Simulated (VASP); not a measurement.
A run of VASP 6.6.1 is set up as follows.

File INCAR:

```
SYSTEM = Au
ALGO = Normal
EDIFF = 1E-7
EDIFFG = -0.03
ENCUT = 500
GGA = PS
GGA_COMPAT = .FALSE.
IBRION = 2
ISIF = 8
ISMEAR = 1
LASPH = .TRUE.
LCHARG = .FALSE.
LREAL = .FALSE.
LWAVE = .FALSE.
NELM = 120
NELMIN = 4
NSW = 80
PREC = Accurate
SIGMA = 0.1
```

File KPOINTS:

```
k-points
0
G
  7 7 7
  0 0 0
```

The input POSCAR:

```
Au
1.0
    0.0000000000      2.0350000000      2.0350000000
    2.0350000000      0.0000000000      2.0350000000
    2.0350000000      2.0350000000      0.0000000000
Au
1
Direct
    0.0000000000      0.0000000000      0.0000000000
```

Potentials or basis: VASP PAW PBE potentials, release 64 (Au).

Launch:

```bash
$ cat potpaw_PBE.64/Au/POTCAR > POTCAR
$ mpirun -np 1 vasp_std > vasp.out
```

Problem. Estimate the space group after relaxing (to 0.1 Å).

Solution. Fm-3m (No. 225).

Problem. Predict the relaxed volume.

Solution. 16.97 Å³/atom.

Problem. Predict the band gap on the k mesh.

Solution. Zero (an odd number of electrons rules out a gap without spin polarisation).

Problem. What does it give for the relaxed cell?

Solution. a = 2.884 Å, b = 2.884 Å, c = 2.884 Å, α = 60.00°, β = 60.00°, γ = 60.00°.

The path:
```
step  energy change (eV)  largest force (eV/Å)  pressure (GPa)  volume (Å³)
   1              0.0000                0.0000            1.21        16.85
   2              0.0008                0.0000           -2.00        17.17
   3             -0.0004                0.0000            0.00        16.97
```

Caveat: the k points lie up to 0.38 Å⁻¹ apart in the final cell, too coarse for converged energies and pressures of a metal; the PAW data sets were made with another functional, which shifts forces and pressure a little; spin-orbit coupling is left out, which moves the levels of the heavy elements. Zero-point motion and thermal expansion aren't in these numbers.

The PBEsol cell relaxation behind this needed 10 s (wall time) on one MPI rank of Intel Xeon 8481C. The host was shared with other jobs, which can slow a run.
